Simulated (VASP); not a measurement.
**YAl2N3: single point with PBE**

The system is YAl2N3.

```
Y Al N
1.0
     5.29856    0.00000    0.00000
    -2.64928    4.58869    0.00000
     0.00000    0.00000    2.70059
Y Al N
1 2 3
Direct
  0.00000 0.00000 0.00000
  0.33333 0.66667 0.00000
  0.66667 0.33333 0.00000
  0.50000 0.00000 0.50000
  0.50000 0.50000 0.50000
  0.00000 0.50000 0.50000
```

The cell was generated, and may not be a known phase.

```json
{"Program": "VASP 6.6.1", "Task": "single point", "Functional": "PBE", "Potentials or basis": "VASP PAW PBE potentials, release 64 (Y_sv, Al, N)", "Cutoff": "600 eV", "k mesh": "3 × 3 × 4", "Occupations": "gaussian, width 0.15 eV", "Spin": "no spin polarisation"}
```

```json
{
 "Pressure": "-0.6 GPa",
 "Band gap on the k mesh": "zero (bands 16 and 17 overlap by 0.77 eV)"
}
```

Levels at points of the mesh, in eV from the Fermi level:
```csv
k point,band 14,band 15,band 16,band 17,band 18,band 19
"(0.00, 0.00, 0.00)",-0.47,-0.33,-0.17,-0.17,1.31,1.31
"(0.00, 0.00, 0.50)",-0.22,-0.22,0.56,1.89,2.78,2.78
```

Wall time 26 s on 1 thread of Intel Xeon 8481C (shared host), peak memory 0.21 GiB.

Caveat: the k points lie up to 0.58 Å⁻¹ apart, too coarse for converged energies and pressures of a metal.
